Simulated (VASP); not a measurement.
# GaN in VASP: a series of runs

Runs on GaN. Level: PBEsol. Tasks: single point.

Everything below comes from runs of VASP 6.6.1. Logs are shortened: lines on timing, memory, paths and dates and some standing lists are left out, and cuts for length are marked.

## 1. The cell of the first run

The structure is hexagonal, space group P6_3mc (No. 186). Conventional cell: a = 3.184 Å, b = 3.184 Å, c = 5.181 Å, α = 90.00°, β = 90.00°, γ = 120.00°. Within 2.6 Å of Ga (site symmetry 3m) lie 4 N at 1.95 Å. N (site symmetry 3m) has 4 Ga at 1.95 Å within 2.6 Å.

## 2. Single point, PBEsol

Input file INCAR:

```
  PREC = Accurate
  ENCUT = 600
  EDIFF = 1E-6
  ISMEAR = 0
  SIGMA = 0.1
  LREAL = F
  LASPH = T
  NELM = 120
  ALGO = Normal
  ISIF = 2
  LWAVE = F
  LCHARG = F
  GGA = PS
  NBANDS = 46
  GGA_COMPAT = F
```

Input file KPOINTS:

```
regular mesh
0
Gamma
  6 4 4
```

Input file POSCAR:

```
GaN
1.0
    3.1842808932      0.0000000000      0.0000000000
    0.0000000000      5.1806952463      0.0000000000
    0.0000000000      0.0000000000      5.5153363164
Ga N
4 4
Direct
    0.5000000000      0.0000000000      0.0000000000
    1.0000000000      0.5000000000      0.1666533000
    1.0000000000      0.0000000000      0.4999962000
    0.5000000000      0.5000000000      0.6666676000
    0.5000000000      0.6230000000      0.0000000000
    1.0000000000      0.1230000000      0.1666533000
    1.0000000000      0.6230000000      0.4999962000
    0.5000000000      0.1230000000      0.6666676000
```

Potentials or basis: VASP PAW PBE potentials, release 64 (Ga_d, N).

On the command line:

```bash
> cat potpaw_PBE.64/Ga_d/POTCAR potpaw_PBE.64/N/POTCAR > POTCAR
> mpirun -np 1 vasp_std > vasp.out
```

OUTCAR:

```text
PREC = Accurate
   ENCUT = 600
   EDIFF = 1E-6
   ISMEAR = 0
   LREAL = F
   LASPH = T
   NELM = 120
   ISIF = 2
   GGA = PS

 ion  position               nearest neighbor table
   1  0.500  0.000  0.000-   6 1.95   6 1.95   8 1.95   5 1.95
   2  0.000  0.500  0.167-   5 1.95   5 1.95   7 1.95   6 1.95
   3  0.000  0.000  0.500-   8 1.95   8 1.95   6 1.95   7 1.95
   4  0.500  0.500  0.667-   5 1.95   7 1.95   7 1.95   8 1.95
   5  0.500  0.623  0.000-   2 1.95   2 1.95   4 1.95   1 1.95
   6  0.000  0.123  0.167-   1 1.95   1 1.95   3 1.95   2 1.95
   7  0.000  0.623  0.500-   4 1.95   4 1.95   2 1.95   3 1.95
   8  0.500  0.123  0.667-   1 1.95   3 1.95   3 1.95   4 1.95

  LATTYP: Found a simple orthorhombic cell.
 ALAT       =     3.1842808932
 B/A-ratio  =     1.6269592476
 C/A-ratio  =     1.7320508150

  Lattice vectors:

 A1 = (   3.1842808932,   0.0000000000,   0.0000000000)
 A2 = (   0.0000000000,   5.1806952463,   0.0000000000)
 A3 = (   0.0000000000,   0.0000000000,   5.5153363164)

Analysis of symmetry for initial positions (statically):
=====================================================================
 Subroutine PRICEL returns:
 Original cell was already a primitive cell.

 Routine SETGRP: Setting up the symmetry group for a
 simple orthorhombic supercell.

 Subroutine GETGRP returns: Found  2 space group operations
 (whereof  2 operations were pure point group operations)
 out of a pool of  8 trial point group operations.

The static configuration has the point symmetry C_1h.

Analysis of symmetry for dynamics (positions and initial velocities):
=====================================================================
 Subroutine PRICEL returns:
 Original cell was already a primitive cell.

 Routine SETGRP: Setting up the symmetry group for a
 simple orthorhombic supercell.

 Subroutine GETGRP returns: Found  2 space group operations
 (whereof  2 operations were pure point group operations)
 out of a pool of  8 trial point group operations.

The dynamic configuration has the point symmetry C_1h.

 Subroutine INISYM returns: Found  2 space group operations
 (whereof  2 operations are pure point group operations),
 and found     1 'primitive' translations

----------------------------------------------------------------------------------------

                                     Primitive cell

  volume of cell :      90.9853

  direct lattice vectors                    reciprocal lattice vectors
     3.184280893  0.000000000  0.000000000     0.314042647  0.000000000  0.000000000
     0.000000000  5.180695246  0.000000000     0.000000000  0.193024286  0.000000000
     0.000000000  0.000000000  5.515336316     0.000000000  0.000000000  0.181312606

  length of vectors
     3.184280893  5.180695246  5.515336316     0.314042647  0.193024286  0.181312606

  position of ions in fractional coordinates (direct lattice)
     0.500000000  0.000000000  0.000000000
     0.000000000  0.500000000  0.166653300
     0.000000000  0.000000000  0.499996200
     0.500000000  0.500000000  0.666667600
     0.500000000  0.623000000  0.000000000
     0.000000000  0.123000000  0.166653300
     0.000000000  0.623000000  0.499996200
     0.500000000  0.123000000  0.666667600

  ion indices of the primitive-cell ions
   primitive index   ion index
                 1           1
                 2           2
                 3           3
                 4           4
                 5           5
                 6           6
                 7           7
                 8           8

----------------------------------------------------------------------------------------

 KPOINTS: regular mesh

Automatic generation of k-mesh.
 Grid dimensions read from file:
 generate k-points for:    6    4    4

 Generating k-lattice:

  Cartesian coordinates                     Fractional coordinates (reciprocal lattice)
     0.052340441  0.000000000  0.000000000     0.166666667  0.000000000  0.000000000
     0.000000000  0.048256071  0.000000000     0.000000000  0.250000000  0.000000000
     0.000000000  0.000000000  0.045328151     0.000000000  0.000000000  0.250000000

  Length of vectors
     0.052340441  0.048256071  0.045328151

  Shift w.r.t. Gamma in fractional coordinates (k-lattice)
     0.000000000  0.000000000  0.000000000

 Subroutine IBZKPT returns following result:
 ===========================================

 Found     40 irreducible k-points:

 Following reciprocal coordinates:
            Coordinates               Weight
  0.000000  0.000000  0.000000      1.000000
  0.166667  0.000000  0.000000      2.000000
  0.333333  0.000000  0.000000      2.000000
  0.500000  0.000000  0.000000      1.000000
  0.000000  0.250000  0.000000      2.000000
  0.166667  0.250000  0.000000      4.000000
[... 16 lines left out ...]
  0.500000  0.250000  0.250000      2.000000
  0.500000  0.250000 -0.250000      2.000000
 [... further k-points ...]
   k-points           NKPTS =     40   k-points in BZ     NKDIM =     40   number of bands    NBANDS=     46
   number of dos      NEDOS =    301   number of ions     NIONS =      8
   total plane-waves  NPLWV =  56448
   dimension x,y,z NGX =    28 NGY =   42 NGZ =   48
   dimension x,y,z NGXF=    56 NGYF=   84 NGZF=   96
   ions per type =               4   4
   NGX,Y,Z   is equivalent  to a cutoff of  14.62, 13.48, 14.47 a.u.
   NGXF,Y,Z  is equivalent  to a cutoff of  29.24, 26.96, 28.94 a.u.
 SYSTEM =  unknown system
   PREC   = accura    normal or accurate (medium, high low for compatibility)
   ISTART =      0    job   : 0-new  1-cont  2-samecut
   ICHARG =      2    charge: 1-file 2-atom 10-const
   ISPIN  =      1    spin polarized calculation?
   LNONCOLLINEAR =      F non collinear calculations
   LSORBIT =      F    spin-orbit coupling
   LASPH  =      T    aspherical Exc in radial PAW
   ENCUT  =  600.0 eV  44.10 Ry    6.64 a.u.   6.36 10.35 11.02*2*pi/ulx,y,z
   NELM   =    120;   NELMIN=  2; NELMDL= -5     # of ELM steps
   EDIFF  = 0.1E-05   stopping-criterion for ELM
   LREAL  =      F    real-space projection
   EDIFFG = 0.1E-04   stopping-criterion for IOM
   NSW    =      0    number of steps for IOM
   IBRION =     -1    ionic relax: 0-MD 1-quasi-New 2-CG
   NFREE  =      0    steps in history (QN), initial steepest desc. (CG)
   ISIF   =      2    stress and relaxation
   ISYM   =      2    0-nonsym 1-usesym 2-fastsym
   POTIM  = 0.5000    time-step for ionic-motion
   TEBEG  =    0.0;   TEEND  =   0.0 temperature during run
   PSTRESS=    0.0 pullay stress
   NELECT =      72.0000    total number of electrons
   NUPDOWN=      -1.0000    fix difference up-down
   EMIN   =  10.00;   EMAX   =-10.00  energy-range for DOS
   EFERMI =   0.00;   METHOD = LEGACY
   ISMEAR =     0;   SIGMA  =   0.10  broadening in eV -4-tet -1-fermi 0-gaus
   EFERMI_NEDOS =   21; number of points for ismear=-14 and -15
   IALGO  =     38    algorithm
   IMIX   =      4    mixing-type and parameters
     AMIX     =   0.40;   BMIX     =  1.00
     AMIX_MAG =   1.60;   BMIX_MAG =  1.00
  volume/ion in A,a.u.               =      11.37        76.75
  Fermi-wavevector in a.u.,A,eV,Ry     =   1.514242  2.861502 31.197177  2.292928
  Thomas-Fermi vector in A             =   2.623925
   LORBIT       =      0    0 simple, 1 ext, 2 COOP (PROOUT), +10 PAW based schemes
   GGA     = PS    functional components
   LHFCALC =     F    Hartree Fock is set to
   AEXX    =    0.0000 exact exchange contribution
   IVDW    =     0    specifies the selected vdW correction
   LEPSILON=     F    determine dielectric tensor
   LRPA    =     F    only Hartree local field effects (RPA)
 non-spin polarized calculation
 Gauss-broadening in eV      SIGMA  =   0.10
  energy-cutoff  :      600.00
  volume of cell :       90.99
 maximum number of plane-waves:      3060
 NGX is ok and might be reduce to    28

 number of electron      71.9999984 magnetization

 Free energy of the ion-electron system (eV)
  ---------------------------------------------------
  ext. energy  EPLUGINS =         0.00000000
  ---------------------------------------------------
  free energy    TOTEN  =       -52.54043627 eV

  energy without entropy =      -52.54043627  energy(sigma->0) =      -52.54043627

 E-fermi :   5.6583     XC(G=0): -11.9273

 val. band max:        5.2316476320   @ k =   0.0000   0.0000   0.0000
 cond. band min:       7.1302527750   @ k =   0.0000   0.0000   0.0000
 fundamental gap:      1.8986051431
 Fermi energy:         5.6582974970

 k-point     1 :       0.0000    0.0000    0.0000
  band No.  band energies     occupation
      1     -10.7816      2.00000
      2      -9.8247      2.00000
      3      -9.8128      2.00000
      4      -9.6357      2.00000
      5      -8.1698      2.00000
      6      -8.1548      2.00000
[... 38 lines left out ...]
     45      15.0407      0.00000
     46      15.5315      0.00000

 k-point     2 :       0.1667    0.0000    0.0000
  band No.  band energies     occupation
      1     -10.5787      2.00000
      2      -9.7705      2.00000
      3      -9.7616      2.00000
      4      -9.6407      2.00000
      5      -8.1463      2.00000
      6      -8.1326      2.00000
[... 38 lines left out ...]
     45      14.9251      0.00000
     46      15.3697      0.00000

 k-point     3 :       0.3333    0.0000    0.0000
  band No.  band energies     occupation
      1     -10.1365      2.00000
      2      -9.6795      2.00000
      3      -9.6795      2.00000
      4      -9.6765      2.00000
      5      -8.1579      2.00000
      6      -8.1067      2.00000
[... 38 lines left out ...]
     45      15.0102      0.00000
     46      15.0132      0.00000

 k-point     4 :       0.5000    0.0000    0.0000
  band No.  band energies     occupation
      1      -9.8107      2.00000
      2      -9.8106      2.00000
      3      -9.6430      2.00000
      4      -9.6428      2.00000
      5      -8.1376      2.00000
      6      -8.1376      2.00000
[... 920 lines left out ...]
     45      14.4134      0.00000
     46      14.7140      0.00000

 k-point    23 :       0.5000    0.2500    0.2500
  band No.  band energies     occupation
      1      -9.7645      2.00000
      2      -9.7644      2.00000
      3      -9.6383      2.00000
      4      -9.6382      2.00000
      5      -8.0995      2.00000
      6      -8.0995      2.00000
[... 38 lines left out ...]
     45      14.7723      0.00000
     46      14.8294      0.00000

 k-point    24 :       0.5000    0.2500   -0.2500
  band No.  band energies     occupation
      1      -9.7645      2.00000
      2      -9.7644      2.00000
      3      -9.6383      2.00000
      4      -9.6382      2.00000
      5      -8.0995      2.00000
      6      -8.0995      2.00000
[... 38 lines left out ...]
     45      14.7692      0.00000
     46      14.7835      0.00000

 [... further k-points ...]
[... 5 lines left out ...]
  --------------------------------------------------------------------------------------
  -------------------------------------------------------------------------------------
  Total       -0.2885189     -0.1071891     -0.3151582      0.0000000      0.0000105      0.0000000
  in kB       -5.0805822     -1.8875130     -5.5496774      0.0000000      0.0001843      0.0000000
  external PRESSURE =      -4.1725909 kB  Pullay stress =       0.0000000 kB

 VOLUME and BASIS-vectors are now :
 -----------------------------------------------------------------------------
  energy-cutoff  :      600.00
  volume of cell :       90.99
      direct lattice vectors                 reciprocal lattice vectors
     3.184280893  0.000000000  0.000000000     0.314042647  0.000000000  0.000000000
     0.000000000  5.180695246  0.000000000     0.000000000  0.193024286  0.000000000
     0.000000000  0.000000000  5.515336316     0.000000000  0.000000000  0.181312606

 POSITION                                       TOTAL-FORCE (eV/Angst)
 -----------------------------------------------------------------------------------
      1.59214      0.00000      0.00000         0.000000     -0.008682     -0.000597
      0.00000      2.59035      0.91915         0.000000     -0.008604      0.001273
      0.00000      0.00000      2.75765         0.000000     -0.008392     -0.000270
      1.59214      2.59035      3.67690         0.000000     -0.008469     -0.000388
      1.59214      3.22757      0.00000         0.000000      0.008768     -0.000079
      0.00000      0.63723      0.91915         0.000000      0.008494      0.000530
      0.00000      3.22757      2.75765         0.000000      0.008280      0.000236
      1.59214      0.63723      3.67690         0.000000      0.008604     -0.000706
 -----------------------------------------------------------------------------------
    total drift:                                0.000000      0.000326      0.000040

  FREE ENERGIE OF THE ION-ELECTRON SYSTEM (eV)
  ---------------------------------------------------
  free  energy   TOTEN  =       -52.5404362663 eV

  energy  without entropy=      -52.5404362663  energy(sigma->0) =      -52.54043627
```

Run time: 4 min. Hardware: 1 thread of Oxide Virtual Turin-like, shared host; peak memory 0.28 GiB.

What came out:

| Quantity | Value |
| --- | --- |
| Free energy | -52.5404 eV |
| Pressure | -0.4 GPa |
| Largest force | 0.009 eV/Å |
| Band gap on the k mesh | 1.90 eV |

Forces in eV/Å, atoms in the order of the input:
```
Ga   0.000 -0.009 -0.001
Ga   0.000 -0.009  0.001
Ga   0.000 -0.008  0.000
Ga   0.000 -0.008  0.000
N    0.000  0.009  0.000
N    0.000  0.008  0.001
N    0.000  0.008  0.000
N    0.000  0.009 -0.001
```

Caveat: the PAW data sets were made with another functional, which shifts forces and pressure a little.

## 3. Single point, PBEsol

Input file INCAR:

```
PREC = Accurate ; ENCUT = 600
EDIFF = 1E-6 ; ISMEAR = 0
SIGMA = 0.02 ; LREAL = F
LASPH = T ; NELM = 120
ALGO = Normal ; ISIF = 2
LWAVE = F ; LCHARG = T
GGA = PS ; LELF = T
LVHAR = T ; NBANDS = 46
GGA_COMPAT = F
```

Input file KPOINTS:

```
Automatic mesh
0
Gamma
  8 6 6
```

Input file POSCAR:

```
GaN
1.0
    3.1842808932      0.0000000000      0.0000000000
    0.0000000000      5.1806952463      0.0000000000
    0.0000000000      0.0000000000      5.5129267868
Ga N
4 4
Direct
    0.5000000000     -0.0000762989      0.0000115200
    1.0000000000      0.4999237011      0.1666470300
    1.0000000000     -0.0000762989      0.5000115200
    0.5000000000      0.4999237011      0.6666470300
    0.5000000000      0.6230762989      0.0000407229
    1.0000000000      0.1230762989      0.1666178271
    1.0000000000      0.6230762989      0.5000407229
    0.5000000000      0.1230762989      0.6666178271
```

Potentials or basis: VASP PAW PBE potentials, release 64 (Ga_d, N).

On the command line:

```bash
> cat potpaw_PBE.64/Ga_d/POTCAR potpaw_PBE.64/N/POTCAR > POTCAR
> mpirun -np 1 vasp_std > vasp.out
```

Run time: 8.1 min. Hardware: 1 thread of Oxide Virtual Turin-like, shared host; peak memory 0.4 GiB.

Results (log left out):

```yaml
Free_energy: -52.5440 eV
Pressure: -0.3 GPa
Band_gap_on_the_k_mesh: 1.90 eV
```

Stress tensor (GPa, compression positive):
```
-0.48  0.00  0.00
 0.00 -0.07  0.00
 0.00  0.00 -0.40
```

Levels at points of the mesh, in eV from the valence-band top:
| k point | band 32 | band 33 | band 34 | band 35 | band 36 | band 37 | band 38 | band 39 | band 40 | band 41 |
| --- | --- | --- | --- | --- | --- | --- | --- | --- | --- | --- |
| (0.00, 0.00, 0.00) | -1.05 | -1.02 | -0.04 | 0.00 | 0.00 | 1.90 | 4.20 | 4.93 | 5.52 | 5.96 |
| (0.50, 0.00, 0.00) | -4.02 | -2.13 | -2.13 | -1.95 | -1.95 | 5.63 | 5.63 | 6.64 | 6.64 | 7.70 |
| (0.00, 0.50, 0.00) | -1.92 | -0.54 | -0.54 | -0.54 | -0.54 | 4.22 | 4.22 | 4.31 | 4.31 | 7.71 |
| (0.50, 0.50, 0.00) | -3.45 | -1.66 | -1.66 | -1.66 | -1.66 | 5.78 | 5.78 | 5.78 | 5.78 | 7.93 |
| (0.00, 0.00, 0.50) | -2.02 | -0.72 | -0.72 | -0.51 | -0.51 | 4.26 | 4.26 | 5.87 | 5.87 | 7.30 |
| (0.50, 0.00, 0.50) | -2.79 | -2.25 | -2.25 | -1.01 | -1.01 | 4.94 | 4.94 | 5.52 | 5.52 | 5.96 |
| (0.00, 0.50, 0.50) | -2.11 | -1.32 | -1.32 | -1.32 | -1.32 | 5.17 | 5.17 | 5.17 | 5.17 | 7.59 |
| (0.50, 0.50, 0.50) | -1.98 | -1.92 | -1.92 | -1.92 | -1.92 | 4.31 | 4.31 | 4.31 | 4.31 | 7.71 |

Caveat: the PAW data sets were made with another functional, which shifts forces and pressure a little.

## 4. Single point, PBEsol

Input file INCAR:

```
SYSTEM = GaN
PREC = Accurate ; ENCUT = 600
EDIFF = 1E-6 ; ISMEAR = 0
SIGMA = 0.02 ; LREAL = .FALSE.
LASPH = .TRUE. ; NELM = 120
ALGO = Normal ; ISIF = 2
LWAVE = .FALSE. ; LCHARG = .FALSE.
GGA = PS ; NBANDS = 46
GGA_COMPAT = .FALSE.
```

Input file KPOINTS:

```
regular mesh
0
G
  8 6 6
  0 0 0
```

Input file POSCAR:

```
GaN
1.0
    3.1842808932      0.0000000000      0.0000000000
    0.0000000000      5.1806952463      0.0000000000
    0.0000000000      0.0000000000      5.5153363164
Ga N
4 4
Direct
    0.5000000000      0.0000000000      0.0000000000
    1.0000000000      0.5000000000      0.1666533000
    1.0000000000      0.0000000000      0.4999962000
    0.5000000000      0.5000000000      0.6666676000
    0.5000000000      0.6230000000      0.0000000000
    1.0000000000      0.1230000000      0.1666533000
    1.0000000000      0.6230000000      0.4999962000
    0.5000000000      0.1230000000      0.6666676000
```

On the command line:

```bash
> cat potpaw_PBE.64/Ga_d/POTCAR potpaw_PBE.64/N/POTCAR > POTCAR
> mpirun -np 1 vasp_std > vasp.out
```

Run time: 13 min. Hardware: 1 thread of Oxide Virtual Turin-like, shared host; peak memory 0.45 GiB.

It converged, with:

| Property | Result |
| --- | --- |
| Free energy | -52.5440 eV |
| Pressure | -0.4 GPa |
| Largest force | 0.009 eV/Å |
| Band gap on the k mesh | 1.90 eV |

Forces on the atoms (eV/Å):
```
Ga   0.000 -0.009  0.000
Ga   0.000 -0.009  0.001
Ga   0.000 -0.008  0.000
Ga   0.000 -0.008 -0.001
N    0.000  0.009  0.000
N    0.000  0.008  0.001
N    0.000  0.008  0.000
N    0.000  0.008 -0.001
```

Stress tensor (GPa, compression positive):
```
-0.53  0.00  0.00
 0.00 -0.16  0.00
 0.00  0.00 -0.54
```

Levels at points of the mesh, in eV from the valence-band top:
| k point | band 32 | band 33 | band 34 | band 35 | band 36 | band 37 | band 38 | band 39 | band 40 | band 41 |
| --- | --- | --- | --- | --- | --- | --- | --- | --- | --- | --- |
| (0.00, 0.00, 0.00) | -1.05 | -1.01 | -0.03 | 0.00 | 0.00 | 1.90 | 4.20 | 4.94 | 5.52 | 5.96 |
| (0.50, 0.00, 0.00) | -4.02 | -2.13 | -2.13 | -1.94 | -1.94 | 5.64 | 5.64 | 6.64 | 6.64 | 7.69 |
| (0.00, 0.50, 0.00) | -1.91 | -0.54 | -0.54 | -0.54 | -0.54 | 4.22 | 4.22 | 4.31 | 4.31 | 7.71 |
| (0.50, 0.50, 0.00) | -3.45 | -1.66 | -1.66 | -1.66 | -1.66 | 5.78 | 5.78 | 5.78 | 5.78 | 7.93 |
| (0.00, 0.00, 0.50) | -2.02 | -0.72 | -0.72 | -0.51 | -0.51 | 4.26 | 4.26 | 5.87 | 5.87 | 7.30 |
| (0.50, 0.00, 0.50) | -2.79 | -2.25 | -2.25 | -1.01 | -1.01 | 4.94 | 4.94 | 5.52 | 5.52 | 5.96 |
| (0.00, 0.50, 0.50) | -2.11 | -1.31 | -1.31 | -1.31 | -1.31 | 5.17 | 5.17 | 5.17 | 5.17 | 7.59 |
| (0.50, 0.50, 0.50) | -1.98 | -1.91 | -1.91 | -1.91 | -1.91 | 4.31 | 4.31 | 4.31 | 4.31 | 7.71 |

Caveat: the PAW data sets were made with another functional, which shifts forces and pressure a little.

## 5. Summary

| cell | k mesh | smearing | gap on the mesh (eV) | pressure (GPa) | largest force (eV/Å) |
| --- | --- | --- | --- | --- | --- |
| a = 3.184, b = 5.181, c = 5.515 Å, 8 atoms, atomic positions A | 6 × 4 × 4 | gaussian 0.1 eV | 1.90 | -0.4 | 0.01 |
| a = 3.184, b = 5.181, c = 5.513 Å, 8 atoms, atomic positions B | 8 × 6 × 6 | gaussian 0.02 eV | 1.90 | -0.3 | - |
| a = 3.184, b = 5.181, c = 5.515 Å, 8 atoms, atomic positions A | 8 × 6 × 6 | gaussian 0.02 eV | 1.90 | -0.4 | 0.01 |

Alike in all rows: task single point; level PBEsol; potentials or basis VASP PAW PBE potentials, release 64 (Ga_d, N); no spin polarisation; cutoff (eV) 600.

Caveats: the PAW data sets were made with another functional, which shifts forces and pressure a little.

Total energies depend on the potentials used, so only differences within one code and one set of settings carry meaning.
